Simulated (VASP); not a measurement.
A run of VASP 6.6.1:

The input POSCAR:

```
Ni3Pt
1.0
    7.2491300000      0.0000000000      0.0000000000
    0.0000000000      3.6245700000      0.0000000000
    0.0000000000      0.0000000000      3.6245700000
Ni Pt
6 2
Direct
    0.2500000000      0.0000000000      0.5000000000
    0.0000000000      0.5000000000      0.5000000000
    0.2500000000      0.5000000000      0.0000000000
    0.7500000000      0.0000000000      0.5000000000
    0.5000000000      0.5000000000      0.5000000000
    0.7500000000      0.5000000000      0.0000000000
    0.0000000000      0.0000000000      0.0000000000
    0.5000000000      0.0000000000      0.0000000000
```

Contents of INCAR.step1:

```
SYSTEM = Ni3Pt
ALGO = Normal
EDIFF = 1E-5
ENCUT = 660
GGA = PE
GGA_COMPAT = .False.
ISMEAR = 1
ISPIN = 2
LASPH = .True.
LCHARG = .False.
LMAXMIX = 4
LREAL = .False.
LWAVE = .True.
MAGMOM = 1.2 -1.2 1.2 -1.2 1.2 -1.2 0 0
NBANDS = 54
NELM = 200
PREC = Accurate
SIGMA = 0.1
```

File INCAR.step2:

```
SYSTEM = Ni3Pt
ALGO = Normal
EDIFF = 1E-6
ENCUT = 660
GGA_COMPAT = .False.
ISIF = 2
ISMEAR = 1
ISPIN = 2
ISTART = 1
IVDW = 12
LASPH = .True.
LCHARG = .True.
LELF = .True.
LMAXMIX = 4
LMIXTAU = .True.
LORBIT = 11
LREAL = .False.
LVHAR = .True.
LWAVE = .False.
MAGMOM = 1.2 -1.2 1.2 -1.2 1.2 -1.2 0 0
METAGGA = R2SCAN
NBANDS = 54
NELM = 200
PREC = Accurate
SIGMA = 0.1
VDW_A1 = 0.49484001
VDW_A2 = 5.73083694
VDW_S6 = 1.0
VDW_S8 = 0.78981345
```

KPOINTS

```
k-points
0
Gamma
  3 5 5
  0 0 0
```

Potentials or basis: VASP PAW PBE potentials, release 64 (Ni, Pt).

Run with:

```sh
$ cat potpaw_PBE.64/Ni/POTCAR potpaw_PBE.64/Pt/POTCAR > POTCAR
$ cp INCAR.step1 INCAR
$ mpirun -np 1 vasp_std > vasp.out
$ cp INCAR.step2 INCAR
$ mpirun -np 1 vasp_std > vasp.out
```

Hardware: 1 thread of Intel Xeon 8259CL, with other jobs on the host.

Q: Estimate the wall time of this run.

A: Run time: 14 min on 1 thread of Intel Xeon 8259CL, on a shared host, peak memory 0.4 GiB. Counts: k points 12.
